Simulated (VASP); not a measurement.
# ZnS (F-43m) in VASP: further runs

The runs below take ZnS through single point, with PBE-based global hybrid with 35 % exact exchange, HSE06.

Everything below comes from runs of VASP 6.6.1. Logs are shortened: lines on timing, memory, paths and dates and some standing lists are left out, and cuts for length are marked.

## (1) The cell of the first run

The structure is cubic, space group F-43m (No. 216). The conventional cell has a = 5.388 Å, b = 5.388 Å, c = 5.388 Å, α = 90.00°, β = 90.00°, γ = 90.00°. Zn (site symmetry -43m) has 4 S at 2.33 Å within 3.1 Å. Within 3.1 Å of S (site symmetry -43m) lie 4 Zn at 2.33 Å.

## (2) Single point, PBE-based global hybrid with 35 % exact exchange

File POSCAR:

```
ZnS
1.0
    0.0000000000      2.6940955541      2.6940955541
    2.6940955541      0.0000000000      2.6940955541
    2.6940955541      2.6940955541      0.0000000000
Zn S
1 1
Direct
    0.2500000000      0.2500000000      0.2500000000
    0.0000000000      0.0000000000      0.0000000000
```

File INCAR.step1:

```
SYSTEM = ZnS
PREC     = Accurate       ! precision mode
ENCUT    = 520            ! plane-wave cutoff, eV
EDIFF    = 1E-5           ! SCF threshold, eV
ISMEAR   = 0              ! smearing method
SIGMA    = 0.01           ! smearing width, eV
LREAL    = .FALSE.        ! projectors in reciprocal space
LASPH    = .TRUE.         ! aspherical terms in the spheres
NELM     = 100            ! most SCF steps
ALGO     = Normal         ! electronic algorithm
ISIF     = 2              ! what is computed and relaxed
LWAVE    = .TRUE.         ! write WAVECAR
GGA      = PE             ! functional
NBANDS   = 16             ! bands
```

File INCAR.step2:

```
SYSTEM = ZnS
PREC     = Accurate       ! precision mode
ENCUT    = 520            ! plane-wave cutoff, eV
EDIFF    = 1E-6           ! SCF threshold, eV
ISMEAR   = 0              ! smearing method
SIGMA    = 0.01           ! smearing width, eV
LREAL    = .FALSE.        ! projectors in reciprocal space
LASPH    = .TRUE.         ! aspherical terms in the spheres
NELM     = 100            ! most SCF steps
ALGO     = Normal         ! electronic algorithm
ISIF     = 2              ! what is computed and relaxed
LWAVE    = .FALSE.        ! write WAVECAR
LCHARG   = .TRUE.         ! write CHGCAR
GGA      = PE             ! functional
LHFCALC  = .TRUE.         ! exact exchange
AEXX     = 0.35           ! exact-exchange fraction
PRECFOCK = Normal       
LELF     = .TRUE.         ! ELF
LVHAR    = .TRUE.       
ISTART   = 1            
NBANDS   = 16             ! bands
```

File KPOINTS:

```
Automatic mesh
0
G
  4 4 4
  0 0 0
```

Potentials or basis: VASP PAW PBE potentials, release 64 (Zn, S).

Launch:

```console
cat potpaw_PBE.64/Zn/POTCAR potpaw_PBE.64/S/POTCAR > POTCAR
cp INCAR.step1 INCAR
mpirun -np 1 vasp_std > vasp.out
cp INCAR.step2 INCAR
mpirun -np 1 vasp_std > vasp.out
```

OUTCAR:

```text
SYSTEM = ZnS
   PREC = Accurate
   ENCUT = 520
   EDIFF = 1E-6
   ISMEAR = 0
   LREAL = .FALSE.
   LASPH = .TRUE.
   NELM = 100
   ISIF = 2
   GGA = PE
   LHFCALC = .TRUE.
   AEXX = 0.35
   PRECFOCK = Normal
   ISTART = 1

 ion  position               nearest neighbor table
   1  0.250  0.250  0.250-   2 2.33   2 2.33   2 2.33   2 2.33
   2  0.000  0.000  0.000-   1 2.33   1 2.33   1 2.33   1 2.33

  LATTYP: Found a face centered cubic cell.
 ALAT       =     5.3881911082

  Lattice vectors:

 A1 = (   0.0000000000,   2.6940955541,   2.6940955541)
 A2 = (   2.6940955541,   0.0000000000,   2.6940955541)
 A3 = (   2.6940955541,   2.6940955541,   0.0000000000)

Analysis of symmetry for initial positions (statically):
=====================================================================
 Subroutine PRICEL returns:
 Original cell was already a primitive cell.

 Routine SETGRP: Setting up the symmetry group for a
 face centered cubic supercell.

 Subroutine GETGRP returns: Found 24 space group operations
 (whereof 24 operations were pure point group operations)
 out of a pool of 48 trial point group operations.

The static configuration has the point symmetry T_d .

Analysis of symmetry for dynamics (positions and initial velocities):
=====================================================================
 Subroutine PRICEL returns:
 Original cell was already a primitive cell.

 Routine SETGRP: Setting up the symmetry group for a
 face centered cubic supercell.

 Subroutine GETGRP returns: Found 24 space group operations
 (whereof 24 operations were pure point group operations)
 out of a pool of 48 trial point group operations.

The dynamic configuration has the point symmetry T_d .

 Subroutine INISYM returns: Found 24 space group operations
 (whereof 24 operations are pure point group operations),
 and found     1 'primitive' translations

----------------------------------------------------------------------------------------

                                     Primitive cell

  volume of cell :      39.1083

  direct lattice vectors                    reciprocal lattice vectors
     0.000000000  2.694095554  2.694095554    -0.185591042  0.185591042  0.185591042
[... 73 lines left out ...]
   IBRION =     -1    ionic relax: 0-MD 1-quasi-New 2-CG
   NFREE  =      0    steps in history (QN), initial steepest desc. (CG)
   ISIF   =      2    stress and relaxation
   ISYM   =      3    0-nonsym 1-usesym 2-fastsym
   POTIM  = 0.5000    time-step for ionic-motion
   TEBEG  =    0.0;   TEEND  =   0.0 temperature during run
   PSTRESS=    0.0 pullay stress
   NELECT =      18.0000    total number of electrons
   NUPDOWN=      -1.0000    fix difference up-down
   EMIN   =  10.00;   EMAX   =-10.00  energy-range for DOS
   EFERMI =   0.00;   METHOD = LEGACY
   ISMEAR =     0;   SIGMA  =   0.01  broadening in eV -4-tet -1-fermi 0-gaus
   EFERMI_NEDOS =   21; number of points for ismear=-14 and -15
   IALGO  =     38    algorithm
   IMIX   =      1    mixing-type and parameters
     AMIX     =   0.40;   BMIX     =  1.00
     AMIX_MAG =   1.60;   BMIX_MAG =  1.00
  volume/ion in A,a.u.               =      19.55       131.96
  Fermi-wavevector in a.u.,A,eV,Ry     =   1.263987  2.388589 21.737533  1.597664
  Thomas-Fermi vector in A             =   2.397316
   LORBIT       =      0    0 simple, 1 ext, 2 COOP (PROOUT), +10 PAW based schemes
   GGA     = PE    functional components
   LHFCALC =     T    Hartree Fock is set to
   PRECFOCK=normal    Normal, Fast or Accurate (Low or Medium for compatibility)
   ENCUT4O =  -1.0   cutoff for four orbital integrals eV
   NKREDX  =     1    reduce k-point grid by
   NKREDY  =     1    reduce k-point grid by
   NKREDZ  =     1    reduce k-point grid by
   AEXX    =    0.3500 exact exchange contribution
   HFSCREEN=    0.0000 screening length (either q_TF or 0.3 A-1)
   HFSCREENC=   0.0000 screening length for correlation (either q_TF or 0.3 A-1)
   ENCUTFOCK=  -1.0 apply spherical cutoff to Coloumb kernel
   IVDW    =     0    specifies the selected vdW correction
   LEPSILON=     F    determine dielectric tensor
   LRPA    =     F    only Hartree local field effects (RPA)
 non-spin polarized calculation
 Gauss-broadening in eV      SIGMA  =   0.01
  energy-cutoff  :      520.00
  volume of cell :       39.11
 maximum number of plane-waves:      1067
  NGX = 24; NGY = 24; NGZ = 24

 number of electron      18.0000006 magnetization

 Free energy of the ion-electron system (eV)
  ---------------------------------------------------
  ext. energy  EPLUGINS =         0.00000000
  ---------------------------------------------------
  free energy    TOTEN  =        -9.82788560 eV

  energy without entropy =       -9.82788560  energy(sigma->0) =       -9.82788560

 E-fermi :   0.6859     XC(G=0):  -6.8047

 val. band max:        0.6102879399   @ k =   0.0000   0.0000   0.0000
 cond. band min:       5.5365516104   @ k =   0.0000   0.0000   0.0000
 fundamental gap:      4.9262636705
 Fermi energy:         0.6859478448

 k-point     1 :       0.0000    0.0000    0.0000
  band No.  band energies     occupation
      1     -14.2870      2.00000
      2      -7.9349      2.00000
      3      -7.9349      2.00000
      4      -7.9349      2.00000
      5      -7.4950      2.00000
      6      -7.4950      2.00000
[... 129 lines left out ...]
      3      -7.7041      2.00000
      4      -7.5426      2.00000
      5      -7.5064      2.00000
      6      -7.0209      2.00000
[... 8 lines left out ...]
     15      18.0712      0.00000
     16      18.7694      0.00000

------------------------ aborting loop because EDIFF is reached ----------------------------------------

  FORCE on cell =-STRESS in cart. coord.  units (eV):
  Direction    XX          YY          ZZ          XY          YZ          ZX
  --------------------------------------------------------------------------------------
  -------------------------------------------------------------------------------------
  Total        0.2762764      0.2762764      0.2762764      0.0000000      0.0000000     -0.0000000
  in kB       11.3184101     11.3184101     11.3184101      0.0000000      0.0000000     -0.0000000
  external PRESSURE =      11.3184101 kB  Pullay stress =       0.0000000 kB

 VOLUME and BASIS-vectors are now :
 -----------------------------------------------------------------------------
  energy-cutoff  :      520.00
  volume of cell :       39.11
      direct lattice vectors                 reciprocal lattice vectors
     0.000000000  2.694095554  2.694095554    -0.185591042  0.185591042  0.185591042
     2.694095554  0.000000000  2.694095554     0.185591042 -0.185591042  0.185591042
     2.694095554  2.694095554  0.000000000     0.185591042  0.185591042 -0.185591042

 POSITION                                       TOTAL-FORCE (eV/Angst)
 -----------------------------------------------------------------------------------
      1.34705      1.34705      1.34705        -0.000000     -0.000000     -0.000000
      0.00000      0.00000      0.00000         0.000000      0.000000      0.000000
 -----------------------------------------------------------------------------------
    total drift:                               -0.000190     -0.000157     -0.000107

  FREE ENERGIE OF THE ION-ELECTRON SYSTEM (eV)
  ---------------------------------------------------
  free  energy   TOTEN  =        -9.8278855988 eV

  energy  without entropy=       -9.8278855988  energy(sigma->0) =       -9.82788560
```

OUTCAR.step1:

```text
SYSTEM = ZnS
   PREC = Accurate
   ENCUT = 520
   EDIFF = 1E-5
   ISMEAR = 0
   LREAL = .FALSE.
   LASPH = .TRUE.
[... 354 lines left out ...]
      1.34705      1.34705      1.34705         0.000000      0.000000     -0.000000
      0.00000      0.00000      0.00000        -0.000000     -0.000000      0.000000
 -----------------------------------------------------------------------------------
    total drift:                               -0.000001     -0.000001     -0.000001

  FREE ENERGIE OF THE ION-ELECTRON SYSTEM (eV)
  ---------------------------------------------------
  free  energy   TOTEN  =        -6.7951722372 eV

  energy  without entropy=       -6.7951722372  energy(sigma->0) =       -6.79517224
```

It took 9.6 min on 1 thread of AMD EPYC 7R13 (Zen 3), shared host; peak memory 0.13 GiB.

What came out:

```yaml
Free_energy: -9.8279 eV
Pressure: 1.1 GPa
Band_gap_on_the_k_mesh: 4.93 eV
```

Caveat: the k points lie up to 0.50 Å⁻¹ apart; the PAW data sets were made with another functional, which shifts forces and pressure a little.

## (3) Single point, HSE06

POSCAR is that of step 2.

File INCAR.step1:

```
PREC = Accurate ; ENCUT = 520
EDIFF = 1E-5 ; ISMEAR = -1
SIGMA = 0.2 ; LREAL = False
LASPH = True ; NELM = 100
ALGO = Normal ; ISIF = 2
LWAVE = True ; GGA = PE
NBANDS = 16
```

File INCAR.step2:

```
PREC = Accurate ; ENCUT = 520
EDIFF = 1E-7 ; ISMEAR = -1
SIGMA = 0.2 ; LREAL = False
LASPH = True ; NELM = 100
ALGO = Normal ; ISIF = 2
LWAVE = False ; LCHARG = True
GGA = PE ; LHFCALC = True
HFSCREEN = 0.2079 ; PRECFOCK = Normal
LELF = True ; LVHAR = True
ISTART = 1 ; NBANDS = 16
```

File KPOINTS:

```
Automatic mesh
0
Gamma
  4 4 4
```

Potentials or basis: VASP PAW PBE potentials, release 64 (Zn, S).

Launch:

```console
cat potpaw_PBE.64/Zn/POTCAR potpaw_PBE.64/S/POTCAR > POTCAR
cp INCAR.step1 INCAR
mpirun -np 1 vasp_std > vasp.out
cp INCAR.step2 INCAR
mpirun -np 1 vasp_std > vasp.out
```

It took 13 min on 1 thread of AMD EPYC 7R13 (Zen 3), shared host; peak memory 0.23 GiB.

It converged, with:

```yaml
Free_energy: -8.3331 eV
Pressure: 1.9 GPa
Band_gap_on_the_k_mesh: 3.38 eV
```

Levels at points of the mesh, in eV from the valence-band top:
```
           k point  band 7  band 8  band 9  band 10  band 11  band 12
(0.00, 0.00, 0.00)    0.00    0.00    0.00     3.38     7.68     7.68
(0.50, 0.00, 0.00)   -5.66   -0.93   -0.93     4.57     8.17     8.17
(0.50, 0.50, 0.00)   -5.03   -2.38   -2.38     4.36     5.26    12.63
```

Caveat: the k points lie up to 0.50 Å⁻¹ apart; the PAW data sets were made with another functional, which shifts forces and pressure a little.
